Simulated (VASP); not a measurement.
# RaF2 (I4/mmm) in VASP: further runs

RaF2 is run at these levels: PBE; tasks: single point, relaxation of shape and atoms at fixed volume.

All numbers are computed with VASP 6.6.1; they aren't measurements. Logs are shortened: lines on timing, memory, paths and dates and some standing lists are left out, and cuts for length are marked.

**1. The cell of the first run**

The structure is tetragonal, space group I4/mmm (No. 139). The conventional cell has a = 3.749 Å, b = 3.749 Å, c = 9.176 Å, α = 90.00°, β = 90.00°, γ = 90.00°. Ra (site symmetry 4/mmm) has 10 F at 3.05 to 3.08 Å and 4 Ra at 3.75 Å within 4.0 Å. F (site symmetry 4mm) has 9 F at 3.02 to 3.75 Å and 5 Ra at 3.05 to 3.08 Å within 4.0 Å.

**2. Single point, PBE**

Input file INCAR:

```
PREC = Accurate ; ENCUT = 520
EDIFF = 1E-7 ; ISMEAR = 0
SIGMA = 0.05 ; LREAL = F
LASPH = T ; NELM = 100
ALGO = Normal ; ISIF = 2
LWAVE = F ; LCHARG = F
GGA = PE ; NBANDS = 19
```

Input file KPOINTS:

```
Automatic mesh
0
Gamma
  8 8 8
```

Input file POSCAR:

```
RaF2
1.0
   -1.8744671925      1.8744671925      4.5878379596
    1.8744671925     -1.8744671925      4.5878379596
    1.8744671925      1.8744671925     -4.5878379596
Ra F
1 2
Direct
    0.0000000000      0.0000000000      0.0000000000
    0.3353000000      0.3353000000      0.0000000000
    0.6647000000      0.6647000000      0.0000000000
```

Potentials or basis: VASP PAW PBE potentials, release 64 (Ra_sv, F).

The run is started by

```bash
$ cat potpaw_PBE.64/Ra_sv/POTCAR potpaw_PBE.64/F/POTCAR > POTCAR
$ mpirun -np 1 vasp_std > vasp.out
```

OUTCAR:

```text
PREC = Accurate
   ENCUT = 520
   EDIFF = 1E-7
   ISMEAR = 0
   LREAL = F
   LASPH = T
   NELM = 100
   ISIF = 2
   GGA = PE

 ion  position               nearest neighbor table
   1  0.000  0.000  0.000-
   2  0.335  0.335  0.000-
   3  0.665  0.665  0.000-

  LATTYP: Found a body centered tetragonal cell.
 ALAT       =     3.7489343850
 C/A-ratio  =     2.4475424152

  Lattice vectors:

 A1 = (  -1.8744671925,   1.8744671925,   4.5878379596)
 A2 = (   1.8744671925,  -1.8744671925,   4.5878379596)
 A3 = (   1.8744671925,   1.8744671925,  -4.5878379596)

Analysis of symmetry for initial positions (statically):
=====================================================================
 Subroutine PRICEL returns:
 Original cell was already a primitive cell.

 Routine SETGRP: Setting up the symmetry group for a
 body centered tetragonal supercell.

 Subroutine GETGRP returns: Found 16 space group operations
 (whereof 16 operations were pure point group operations)
 out of a pool of 16 trial point group operations.

The static configuration has the point symmetry D_4h.

Analysis of symmetry for dynamics (positions and initial velocities):
=====================================================================
 Subroutine PRICEL returns:
 Original cell was already a primitive cell.

 Routine SETGRP: Setting up the symmetry group for a
 body centered tetragonal supercell.

 Subroutine GETGRP returns: Found 16 space group operations
 (whereof 16 operations were pure point group operations)
 out of a pool of 16 trial point group operations.

The dynamic configuration has the point symmetry D_4h.

 Subroutine INISYM returns: Found 16 space group operations
 (whereof 16 operations are pure point group operations),
 and found     1 'primitive' translations

----------------------------------------------------------------------------------------

                                     Primitive cell

  volume of cell :      64.4798

  direct lattice vectors                    reciprocal lattice vectors
    -1.874467193  1.874467193  4.587837960     0.000000000  0.266742465  0.108983797
[... 77 lines left out ...]
   NGXF,Y,Z  is equivalent  to a cutoff of  25.10, 25.10, 25.10 a.u.
 SYSTEM =  unknown system
   PREC   = accura    normal or accurate (medium, high low for compatibility)
   ISTART =      0    job   : 0-new  1-cont  2-samecut
   ICHARG =      2    charge: 1-file 2-atom 10-const
   ISPIN  =      1    spin polarized calculation?
   LNONCOLLINEAR =      F non collinear calculations
   LSORBIT =      F    spin-orbit coupling
   LASPH  =      T    aspherical Exc in radial PAW
   ENCUT  =  520.0 eV  38.22 Ry    6.18 a.u.   9.85  9.85  9.85*2*pi/ulx,y,z
   NELM   =    100;   NELMIN=  2; NELMDL= -5     # of ELM steps
   EDIFF  = 0.1E-06   stopping-criterion for ELM
   LREAL  =      F    real-space projection
   EDIFFG = 0.1E-05   stopping-criterion for IOM
   NSW    =      0    number of steps for IOM
   IBRION =     -1    ionic relax: 0-MD 1-quasi-New 2-CG
   NFREE  =      0    steps in history (QN), initial steepest desc. (CG)
   ISIF   =      2    stress and relaxation
   ISYM   =      2    0-nonsym 1-usesym 2-fastsym
   POTIM  = 0.5000    time-step for ionic-motion
   TEBEG  =    0.0;   TEEND  =   0.0 temperature during run
   PSTRESS=    0.0 pullay stress
   NELECT =      24.0000    total number of electrons
   NUPDOWN=      -1.0000    fix difference up-down
   EMIN   =  10.00;   EMAX   =-10.00  energy-range for DOS
[... 5 lines left out ...]
     AMIX     =   0.40;   BMIX     =  1.00
     AMIX_MAG =   1.60;   BMIX_MAG =  1.00
  volume/ion in A,a.u.               =      21.49       145.04
  Fermi-wavevector in a.u.,A,eV,Ry     =   1.177617  2.225373 18.868306  1.386781
  Thomas-Fermi vector in A             =   2.313960
   LORBIT       =      0    0 simple, 1 ext, 2 COOP (PROOUT), +10 PAW based schemes
   GGA     = PE    functional components
   LHFCALC =     F    Hartree Fock is set to
   AEXX    =    0.0000 exact exchange contribution
   IVDW    =     0    specifies the selected vdW correction
   LEPSILON=     F    determine dielectric tensor
   LRPA    =     F    only Hartree local field effects (RPA)
 non-spin polarized calculation
 Gauss-broadening in eV      SIGMA  =   0.05
  energy-cutoff  :      520.00
  volume of cell :       64.48
 maximum number of plane-waves:      1750
   NGX = 19   NGY = 19   NGZ = 19

 number of electron      23.9999998 magnetization

 Free energy of the ion-electron system (eV)
  ---------------------------------------------------
  ext. energy  EPLUGINS =         0.00000000
  ---------------------------------------------------
  free energy    TOTEN  =       -15.09574632 eV

  energy without entropy =      -15.09574632  energy(sigma->0) =      -15.09574632

 E-fermi :   0.0977     XC(G=0):  -9.0412

 val. band max:       -0.1626152768   @ k =   0.0000   0.0000   0.0000
 cond. band min:       4.4816141400   @ k =   0.5000   0.5000   0.5000
 fundamental gap:      4.6442294168
 Fermi energy:         0.0977060959

 k-point     1 :       0.0000    0.0000    0.0000
  band No.  band energies     occupation
      1     -27.0869      2.00000
      2     -19.3536      2.00000
      3     -19.1079      2.00000
      4      -8.5259      2.00000
      5      -8.1339      2.00000
      6      -8.1339      2.00000
[... 505 lines left out ...]
      6      -8.3231      2.00000
[... 11 lines left out ...]
     18      10.8107      0.00000
     19      11.1176      0.00000

 [... further k-points ...]

------------------------ aborting loop because EDIFF is reached ----------------------------------------

  FORCE on cell =-STRESS in cart. coord.  units (eV):
  Direction    XX          YY          ZZ          XY          YZ          ZX
  --------------------------------------------------------------------------------------
  -------------------------------------------------------------------------------------
  Total       -0.6919000     -0.6919000     -6.3272307      0.0000000      0.0000000      0.0000000
  in kB      -17.1921479    -17.1921479   -157.2173606      0.0000000      0.0000000      0.0000000
  external PRESSURE =     -63.8672188 kB  Pullay stress =       0.0000000 kB

 VOLUME and BASIS-vectors are now :
 -----------------------------------------------------------------------------
  energy-cutoff  :      520.00
  volume of cell :       64.48
      direct lattice vectors                 reciprocal lattice vectors
    -1.874467193  1.874467193  4.587837960     0.000000000  0.266742465  0.108983797
     1.874467193 -1.874467193  4.587837960     0.266742465  0.000000000  0.108983797
     1.874467193  1.874467193 -4.587837960     0.266742465  0.266742465  0.000000000

 POSITION                                       TOTAL-FORCE (eV/Angst)
 -----------------------------------------------------------------------------------
      0.00000      0.00000      0.00000         0.000000      0.000000      0.000000
      0.00000      0.00000      3.07660         0.000000      0.000000      0.989494
      0.00000      0.00000      6.09907        -0.000000     -0.000000     -0.989494
 -----------------------------------------------------------------------------------
    total drift:                                0.000000      0.000000     -0.000000

  FREE ENERGIE OF THE ION-ELECTRON SYSTEM (eV)
  ---------------------------------------------------
  free  energy   TOTEN  =       -15.0957463208 eV

  energy  without entropy=      -15.0957463208  energy(sigma->0) =      -15.09574632
```

Run time: 2.2 min. Hardware: 1 thread of Intel Xeon 6975P-C (Granite Rapids), shared host; peak memory 0.29 GiB.

What came out:

```
Free energy            : -15.0957 eV
Pressure               : -6.4 GPa
Largest force          : 0.989 eV/Å
Band gap on the k mesh : 4.64 eV (least direct gap 4.84 eV)
```

Forces in eV/Å, atoms in the order of the input:
```
Ra   0.000  0.000  0.000
F    0.000  0.000  0.989
F    0.000  0.000 -0.989
```

Caveat: the stress differs along the axes, from -16 to -2 GPa; spin-orbit coupling is left out, which moves the levels of the heavy elements. A k mesh can miss the band edges.

**3. Single point, PBE (20.82 Å³/atom)**

This run uses another cell than the first one, of 20.82 Å³/atom.

Input file INCAR:

```
SYSTEM = RaF2
ALGO = Normal ; EDIFF = 1E-6
ENCUT = 520 ; GGA = PE
ISIF = 2 ; ISMEAR = 0
LASPH = .True. ; LCHARG = .False.
LREAL = .False. ; LWAVE = .False.
NBANDS = 19 ; NELM = 100
PREC = Accurate ; SIGMA = 0.05
```

Input file KPOINTS:

```
k-points
0
Gamma
  8 8 8
  0 0 0
```

Input file POSCAR:

```
RaF2
1.0
   -1.9643722258      1.9643722258      4.0459803249
    1.9643722258     -1.9643722258      4.0459803249
    1.9643722258      1.9643722258     -4.0459803249
Ra F
1 2
Direct
    0.0000000000      0.0000000000      0.0000000000
    0.3396522620      0.3396522620      0.0000000000
    0.6603477380      0.6603477380      0.0000000000
```

Potentials or basis: VASP PAW PBE potentials, release 64 (Ra_sv, F).

The run is started by

```bash
$ cat potpaw_PBE.64/Ra_sv/POTCAR potpaw_PBE.64/F/POTCAR > POTCAR
$ mpirun -np 1 vasp_std > vasp.out
```

Wall time 2.2 min (1 thread of Intel Xeon 6975P-C (Granite Rapids), shared host); peak memory 0.29 GiB.

The run converged. Its results:

```yaml
Free_energy: -15.5515 eV
Pressure: -4.0 GPa
Largest_force: 0.044 eV/Å
Band_gap_on_the_k_mesh: 4.69 eV (least direct gap 4.73 eV)
```

Forces on the atoms (eV/Å):
```
Ra   0.000  0.000  0.000
F    0.000  0.000  0.044
F    0.000  0.000 -0.044
```

Stress tensor (GPa, compression positive):
```
-3.96  0.00  0.00
 0.00 -3.96  0.00
 0.00  0.00 -4.16
```

Levels at points of the mesh, in eV from the valence-band top:
```csv
k point,band 9,band 10,band 11,band 12,band 13,band 14,band 15,band 16
"(0.00, 0.00, 0.00)",-1.46,-0.87,-0.87,0.00,4.73,5.25,9.33,9.34
"(0.50, 0.00, 0.00)",-1.32,-1.02,-1.02,-0.71,6.18,6.76,9.54,10.00
"(0.50, 0.50, 0.00)",-1.32,-0.81,-0.70,-0.25,7.30,7.94,8.82,10.66
"(0.50, 0.50, 0.50)",-1.23,-0.71,-0.71,-0.52,4.69,6.01,9.20,10.57
```

Caveat: the cell stands under tension; spin-orbit coupling is left out, which moves the levels of the heavy elements.

**4. Relaxation of shape and atoms at fixed volume, PBE (20.82 Å³/atom)**

This run uses another cell than the first one, of 20.82 Å³/atom.

Input file INCAR:

```
PREC = Accurate ; ENCUT = 600
EDIFF = 1E-6 ; ISMEAR = 0
SIGMA = 0.05 ; LREAL = False
LASPH = True ; NELM = 100
ALGO = Normal ; ISIF = 4
LWAVE = False ; LCHARG = False
GGA = PE ; IBRION = 2
NSW = 60 ; EDIFFG = -0.04
```

Input file KPOINTS:

```
Automatic mesh
0
Gamma
  8 8 8
```

Input file POSCAR:

```
RaF2
1.0
   -1.9730907285      1.9730907285      4.0103033483
    1.9730907285     -1.9730907285      4.0103033483
    1.9730907285      1.9730907285     -4.0103033483
Ra F
1 2
Direct
    0.0000000000      0.0000000000      0.0000000000
    0.3395164184      0.3395164184      0.0000000000
    0.6604835816      0.6604835816      0.0000000000
```

The run is started by

```bash
$ cat potpaw_PBE.64/Ra_sv/POTCAR potpaw_PBE.64/F/POTCAR > POTCAR
$ mpirun -np 1 vasp_std > vasp.out
```

Run time: 3.8 min. Hardware: 1 thread of Intel Xeon 6975P-C (Granite Rapids), shared host; peak memory 0.3 GiB.

It converged, with:

```
Free energy                  : -15.5543 eV
Energy gained by relaxing    : 0.5 meV/atom
Ionic steps                  : 3
Pressure after relaxing      : -4.0 GPa
Largest force after relaxing : 0.032 eV/Å
Band gap on the k mesh       : 4.69 eV (least direct gap 4.72 eV)
```

Forces in eV/Å, atoms in the order of the input:
```
Ra   0.000  0.000  0.000
F    0.000  0.000  0.032
F    0.000  0.000 -0.032
```

Stress tensor (GPa, compression positive):
```
-4.03  0.00  0.00
 0.00 -4.03  0.00
 0.00  0.00 -3.88
```

Step by step:
```
step  energy change (eV)  largest force (eV/Å)  pressure (GPa)  volume (Å³)
   1              0.0000                0.0112           -3.77        62.45
   2             -0.0013                0.0254           -3.97        62.45
   3             -0.0015                0.0322           -3.98        62.45
```

Final structure:
```
Ra F
1.0
    -1.96723    1.96723    4.03422
     1.96723   -1.96723    4.03422
     1.96723    1.96723   -4.03422
Ra F
1 2
Direct
  0.00000 0.00000 0.00000
  0.33962 0.33962 0.00000
  0.66038 0.66038 0.00000
```

Levels at points of the mesh, in eV from the valence-band top:
```tsv
k point	band 9	band 10	band 11	band 12	band 13	band 14	band 15	band 16
(0.00, 0.00, 0.00)	-1.48	-0.89	-0.89	0.00	4.72	5.26	9.31	9.37
(0.50, 0.00, 0.00)	-1.33	-1.04	-1.03	-0.72	6.18	6.76	9.53	9.98
(0.50, 0.50, 0.00)	-1.34	-0.81	-0.72	-0.24	7.29	7.92	8.82	10.65
(0.50, 0.50, 0.50)	-1.25	-0.72	-0.72	-0.52	4.69	6.00	9.18	10.56
```

Caveat: spin-orbit coupling is left out, which moves the levels of the heavy elements. A k mesh can miss the band edges.

**5. Summary**

```csv
task,cell,cutoff (eV),gap on the mesh (eV),pressure (GPa),largest force (eV/Å)
single point,"a = 5.299 Å, angles 138.6, 138.6, 60.0°, 3 atoms, atomic positions A",520,4.64,-6.4,0.99
single point,"a = 4.908 Å, angles 132.8, 132.8, 68.9°, 3 atoms, atomic positions B",520,4.69,-4.0,0.04
relaxation of shape and atoms at fixed volume,"relaxed from a = 4.886 Å, angles 132.4, 132.4, 69.7°, 3 atoms, atomic positions C",600,4.69,-4.0,0.03
```

Alike in all rows: level PBE; potentials or basis VASP PAW PBE potentials, release 64 (Ra_sv, F); no spin polarisation; k mesh 8 × 8 × 8; smearing gaussian 0.05 eV.

Caveats: spin-orbit coupling is left out, which moves the levels of the heavy elements; the stress differs along the axes, from -16 to -2 GPa (at least some runs); the cell stands under tension (at least some runs).

Absolute energies hang on the potentials; compare differences alone.
